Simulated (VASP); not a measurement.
# MgO (I4/mmm) in VASP: single point with PBEsol

Aim: the single point of MgO with PBEsol.

Program: VASP 6.6.1. These are calculated values, not measurements. Logs are shortened: lines on timing, memory, paths and dates and some standing lists are left out, and cuts for length are marked.

**1. The cell of the first run**

It takes space group I4/mmm (No. 139, tetragonal). Conventional cell: a = 2.950 Å, b = 2.950 Å, c = 4.242 Å, α = 90.00°, β = 90.00°, γ = 90.00°. Mg (site symmetry 4/mmm) has 6 O at 2.09 to 2.12 Å within 2.8 Å. Within 2.8 Å of O (site symmetry 4/mmm) lie 6 Mg at 2.09 to 2.12 Å.

**2. Single point, PBEsol**

INCAR

```
SYSTEM = MgO
ALGO = Normal ; EDIFF = 1E-6
ENCUT = 600 ; GGA = PS
GGA_COMPAT = .False. ; ISIF = 2
ISMEAR = 0 ; LASPH = .True.
LCHARG = .False. ; LREAL = .False.
LWAVE = .False. ; NBANDS = 11
NELM = 120 ; PREC = Accurate
SIGMA = 0.01
```

KPOINTS

```
k-points
0
Gamma
  8 8 8
  0 0 0
```

POSCAR

```
MgO
1.0
    0.0000000000      2.0863042966      2.1207675876
    2.0863042966      0.0000000000      2.1207675876
    2.0863042966      2.0863042966      0.0000000000
Mg O
1 1
Direct
    0.0000000000      0.0000000000      0.0000000000
    0.5000000000      0.5000000000      0.5000000000
```

Potentials or basis: VASP PAW PBE potentials, release 64 (Mg, O).

Started as:

```sh
> cat potpaw_PBE.64/Mg/POTCAR potpaw_PBE.64/O/POTCAR > POTCAR
> mpirun -np 1 vasp_std > vasp.out
```

OUTCAR:

```text
SYSTEM = MgO
   EDIFF = 1E-6
   ENCUT = 600
   GGA = PS
   ISIF = 2
   ISMEAR = 0
   LASPH = .True.
   LREAL = .False.
   NELM = 120
   PREC = Accurate

 ion  position               nearest neighbor table
   1  0.000  0.000  0.000-   2 2.09   2 2.09   2 2.09   2 2.09   2 2.12   2 2.12
   2  0.500  0.500  0.500-   1 2.09   1 2.09   1 2.09   1 2.09   1 2.12   1 2.12

  LATTYP: Found a body centered tetragonal cell.
 ALAT       =     2.9504798315
 C/A-ratio  =     1.4375747056

  Lattice vectors:

 A1 = (  -2.0863042966,   0.0000000000,   2.1207675876)
 A2 = (   2.0863042966,   0.0000000000,   2.1207675876)
 A3 = (   0.0000000000,   2.0863042966,  -2.1207675876)

Analysis of symmetry for initial positions (statically):
=====================================================================
 Subroutine PRICEL returns:
 Original cell was already a primitive cell.

 Routine SETGRP: Setting up the symmetry group for a
 body centered tetragonal supercell.

 Subroutine GETGRP returns: Found 16 space group operations
 (whereof 16 operations were pure point group operations)
 out of a pool of 16 trial point group operations.

The static configuration has the point symmetry D_4h.

Analysis of symmetry for dynamics (positions and initial velocities):
=====================================================================
 Subroutine PRICEL returns:
 Original cell was already a primitive cell.

 Routine SETGRP: Setting up the symmetry group for a
 body centered tetragonal supercell.

 Subroutine GETGRP returns: Found 16 space group operations
 (whereof 16 operations were pure point group operations)
 out of a pool of 16 trial point group operations.

The dynamic configuration has the point symmetry D_4h.

 Subroutine INISYM returns: Found 16 space group operations
 (whereof 16 operations are pure point group operations),
 and found     1 'primitive' translations

----------------------------------------------------------------------------------------

                                     Primitive cell

  volume of cell :      18.4620

  direct lattice vectors                    reciprocal lattice vectors
     0.000000000  2.086304297  2.120767588    -0.239658232  0.239658232  0.235763694
     2.086304297  0.000000000  2.120767588     0.239658232 -0.239658232  0.235763694
     2.086304297  2.086304297  0.000000000     0.239658232  0.239658232 -0.235763694

  length of vectors
     2.974948870  2.974948870  2.950479831     0.412863968  0.412863968  0.412863968

  position of ions in fractional coordinates (direct lattice)
     0.000000000  0.000000000  0.000000000
     0.500000000  0.500000000  0.500000000

  ion indices of the primitive-cell ions
   primitive index   ion index
                 1           1
                 2           2

----------------------------------------------------------------------------------------

 KPOINTS: k-points

Automatic generation of k-mesh.
 Grid dimensions read from file:
 generate k-points for:    8    8    8

 Generating k-lattice:

  Cartesian coordinates                     Fractional coordinates (reciprocal lattice)
    -0.029957279  0.029957279  0.029470462     0.125000000 -0.000000000  0.000000000
     0.029957279 -0.029957279  0.029470462    -0.000000000  0.125000000  0.000000000
     0.029957279  0.029957279 -0.029470462     0.000000000  0.000000000  0.125000000

  Length of vectors
     0.051607996  0.051607996  0.051607996

  Shift w.r.t. Gamma in fractional coordinates (k-lattice)
     0.000000000  0.000000000  0.000000000

 Subroutine IBZKPT returns following result:
 ===========================================

 Found     59 irreducible k-points:

 Following reciprocal coordinates:
            Coordinates               Weight
  0.000000  0.000000  0.000000      1.000000
  0.125000  0.000000  0.000000      8.000000
  0.250000  0.000000  0.000000      8.000000
  0.375000  0.000000  0.000000      8.000000
  0.500000  0.000000  0.000000      4.000000
  0.125000  0.125000  0.000000      2.000000
[... 16 lines left out ...]
  0.250000  0.000000  0.125000     16.000000
  0.375000 -0.000000  0.125000     16.000000
 [... further k-points ...]
   k-points           NKPTS =     59   k-points in BZ     NKDIM =     59   number of bands    NBANDS=     11
   number of dos      NEDOS =    301   number of ions     NIONS =      2
   total plane-waves  NPLWV =  13824
   dimension x,y,z NGX =    24 NGY =   24 NGZ =   24
   dimension x,y,z NGXF=    48 NGYF=   48 NGZF=   48
   ions per type =               1   1
   NGX,Y,Z   is equivalent  to a cutoff of  13.41, 13.41, 13.52 a.u.
   NGXF,Y,Z  is equivalent  to a cutoff of  26.82, 26.82, 27.05 a.u.
 SYSTEM =  MgO
   PREC   = accura    normal or accurate (medium, high low for compatibility)
   ISTART =      0    job   : 0-new  1-cont  2-samecut
   ICHARG =      2    charge: 1-file 2-atom 10-const
   ISPIN  =      1    spin polarized calculation?
   LNONCOLLINEAR =      F non collinear calculations
   LSORBIT =      F    spin-orbit coupling
   LASPH  =      T    aspherical Exc in radial PAW
   ENCUT  =  600.0 eV  44.10 Ry    6.64 a.u.   5.94  5.94  5.89*2*pi/ulx,y,z
   NELM   =    120;   NELMIN=  2; NELMDL= -5     # of ELM steps
   EDIFF  = 0.1E-05   stopping-criterion for ELM
   LREAL  =      F    real-space projection
   EDIFFG = 0.1E-04   stopping-criterion for IOM
   NSW    =      0    number of steps for IOM
   IBRION =     -1    ionic relax: 0-MD 1-quasi-New 2-CG
   NFREE  =      0    steps in history (QN), initial steepest desc. (CG)
   ISIF   =      2    stress and relaxation
   ISYM   =      2    0-nonsym 1-usesym 2-fastsym
   POTIM  = 0.5000    time-step for ionic-motion
   TEBEG  =    0.0;   TEEND  =   0.0 temperature during run
   PSTRESS=    0.0 pullay stress
   NELECT =       8.0000    total number of electrons
   NUPDOWN=      -1.0000    fix difference up-down
   EMIN   =  10.00;   EMAX   =-10.00  energy-range for DOS
   EFERMI =   0.00;   METHOD = LEGACY
   ISMEAR =     0;   SIGMA  =   0.01  broadening in eV -4-tet -1-fermi 0-gaus
   EFERMI_NEDOS =   21; number of points for ismear=-14 and -15
   IALGO  =     38    algorithm
   IMIX   =      4    mixing-type and parameters
     AMIX     =   0.40;   BMIX     =  1.00
     AMIX_MAG =   1.60;   BMIX_MAG =  1.00
  volume/ion in A,a.u.               =       9.23        62.29
  Fermi-wavevector in a.u.,A,eV,Ry     =   1.238831  2.341051 20.880889  1.534702
  Thomas-Fermi vector in A             =   2.373340
   LORBIT       =      0    0 simple, 1 ext, 2 COOP (PROOUT), +10 PAW based schemes
   GGA     = PS    functional components
   LHFCALC =     F    Hartree Fock is set to
   AEXX    =    0.0000 exact exchange contribution
   IVDW    =     0    specifies the selected vdW correction
   LEPSILON=     F    determine dielectric tensor
   LRPA    =     F    only Hartree local field effects (RPA)
 non-spin polarized calculation
 Gauss-broadening in eV      SIGMA  =   0.01
  energy-cutoff  :      600.00
  volume of cell :       18.46
 maximum number of plane-waves:       636
   NGX = 11   NGY = 11   NGZ = 11

 number of electron       8.0000004 magnetization

 Free energy of the ion-electron system (eV)
  ---------------------------------------------------
  ext. energy  EPLUGINS =         0.00000000
  ---------------------------------------------------
  free energy    TOTEN  =       -12.51201396 eV

  energy without entropy =      -12.51201396  energy(sigma->0) =      -12.51201396

 E-fermi :   3.2963     XC(G=0): -11.3670

 val. band max:        3.1767801451   @ k =   0.0000   0.0000   0.0000
 cond. band min:       7.9034980814   @ k =   0.0000   0.0000   0.0000
 fundamental gap:      4.7267179363
 Fermi energy:         3.2962585547

 k-point     1 :       0.0000    0.0000    0.0000
  band No.  band energies     occupation
      1     -14.1128      2.00000
      2       3.1430      2.00000
      3       3.1430      2.00000
      4       3.1768      2.00000
      5       7.9035      0.00000
      6      18.7402      0.00000
      7      18.9165      0.00000
      8      18.9165      0.00000
      9      22.7317      0.00000
     10      24.3614      0.00000
     11      24.8980      0.00000

 k-point     2 :       0.1250    0.0000    0.0000
  band No.  band energies     occupation
      1     -13.9430      2.00000
      2       2.1796      2.00000
      3       3.0410      2.00000
      4       3.0537      2.00000
      5       8.8224      0.00000
      6      17.1606      0.00000
      7      19.1581      0.00000
      8      19.2928      0.00000
      9      23.4577      0.00000
     10      23.9077      0.00000
     11      24.9715      0.00000

 k-point     3 :       0.2500    0.0000    0.0000
  band No.  band energies     occupation
      1     -13.5006      2.00000
      2       0.4360      2.00000
      3       2.7961      2.00000
      4       2.8056      2.00000
      5      10.2500      0.00000
      6      15.6438      0.00000
      7      19.6314      0.00000
      8      19.8808      0.00000
      9      23.1511      0.00000
     10      23.4141      0.00000
     11      25.2211      0.00000
[... 267 lines left out ...]
 k-point    23 :       0.2500    0.0000    0.1250
  band No.  band energies     occupation
      1     -13.5380      2.00000
      2       0.8307      2.00000
      3       2.6353      2.00000
      4       2.6713      2.00000
      5      10.4134      0.00000
      6      15.2800      0.00000
      7      19.5555      0.00000
      8      19.8961      0.00000
      9      21.2343      0.00000
     10      24.9641      0.00000
     11      27.2303      0.00000

 k-point    24 :       0.3750   -0.0000    0.1250
  band No.  band energies     occupation
      1     -13.0580      2.00000
      2      -0.5323      2.00000
      3       2.2789      2.00000
      4       2.4266      2.00000
      5      11.4266      0.00000
      6      14.9978      0.00000
      7      18.6366      0.00000
      8      19.9742      0.00000
      9      22.4762      0.00000
     10      25.6158      0.00000
     11      26.7070      0.00000

 [... further k-points ...]

------------------------ aborting loop because EDIFF is reached ----------------------------------------

  FORCE on cell =-STRESS in cart. coord.  units (eV):
  Direction    XX          YY          ZZ          XY          YZ          ZX
  --------------------------------------------------------------------------------------
  -------------------------------------------------------------------------------------
  Total        0.3121933      0.3121933     -0.0920709      0.0000000     -0.0000000      0.0000000
  in kB       27.0929205     27.0929205     -7.9901454      0.0000000     -0.0000000      0.0000000
  external PRESSURE =      15.3985652 kB  Pullay stress =       0.0000000 kB

 VOLUME and BASIS-vectors are now :
 -----------------------------------------------------------------------------
  energy-cutoff  :      600.00
  volume of cell :       18.46
      direct lattice vectors                 reciprocal lattice vectors
     0.000000000  2.086304297  2.120767588    -0.239658232  0.239658232  0.235763694
     2.086304297  0.000000000  2.120767588     0.239658232 -0.239658232  0.235763694
     2.086304297  2.086304297  0.000000000     0.239658232  0.239658232 -0.235763694

 POSITION                                       TOTAL-FORCE (eV/Angst)
 -----------------------------------------------------------------------------------
      0.00000      0.00000      0.00000         0.000000     -0.000000      0.000000
      2.08630      2.08630      2.12077        -0.000000      0.000000     -0.000000
 -----------------------------------------------------------------------------------
    total drift:                               -0.000000     -0.000000      0.000000

  FREE ENERGIE OF THE ION-ELECTRON SYSTEM (eV)
  ---------------------------------------------------
  free  energy   TOTEN  =       -12.5120139610 eV

  energy  without entropy=      -12.5120139610  energy(sigma->0) =      -12.51201396
```

Wall time 8.9 s (1 thread of Intel Xeon 8481C, shared host); peak memory 0.15 GiB.

Results:

```yaml
Free_energy: -12.5120 eV
Pressure: 1.5 GPa
Band_gap_on_the_k_mesh: 4.73 eV
```

Caveat: the PAW data sets were made with another functional, which shifts forces and pressure a little.
